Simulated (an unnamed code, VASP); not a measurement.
Two plane-wave programs on ZnSe

```
Zn Se
1.0
     4.03747    0.00000    0.00000
    -2.01873    3.49655    0.00000
     0.00000    0.00000   32.10174
Zn Se
2 2
Direct
  0.33333 0.66667 0.24238
  0.66667 0.33333 0.34949
  0.00000 0.00000 0.22991
  0.00000 0.00000 0.36196
```

Alike in both runs: task single point; functional PBE; dispersion D3(BJ); k mesh 12 × 12 × 1; no spin polarisation.

|  | VASP | unnamed code |
| --- | --- | --- |
| version | VASP 6.6.1 | unnamed code |
| potentials or method | VASP PAW PBE potentials, release 64 (Zn, Se) | scalar-relativistic, plane waves, PAW |
| plane-wave cutoff (eV) | 520 | 420 |
| occupations | tetrahedron | tetrahedron-uncorrected |
| valence electrons in the cell | 36 | 56 |

VASP gave:

```
gap on the k mesh at the Fermi level (eV) : 1.63
rms of the force components (eV/Å)        : 0.006
```

Task: Which values does the unnamed code return?

Result: gap on the k mesh at the Fermi level (eV): 1.63; rms of the force components (eV/Å): 0.000.

Atom by atom the forces differ by 0.006 eV/Å (rms over components). VASP's potentials hold 36 valence electrons a cell and the unnamed code's 56, so a difference there can come from the potentials and not from the codes. The unnamed code's warnings: band table not solved further.

Run times:

|  | VASP | unnamed code |
| --- | --- | --- |
| wall time | not given | 44 s |
| run on | 1 core | 1 thread |
| processor | Intel Xeon Platinum 8488C (Sapphire Rapids) | Intel Xeon at 2.5 GHz (Skylake/Cascade Lake) |
| launch command | `mpirun -np 1 vasp_std > vasp.out` | `dft run input.yaml --threads 1 --pin off --max-ram 2560MiB --backend cpu --events-out ev --progress --plain --runs-dir out` |

Each run was timed once on a shared host, so it is rough. A time includes anything else that the run computed. The unnamed code was a development build.
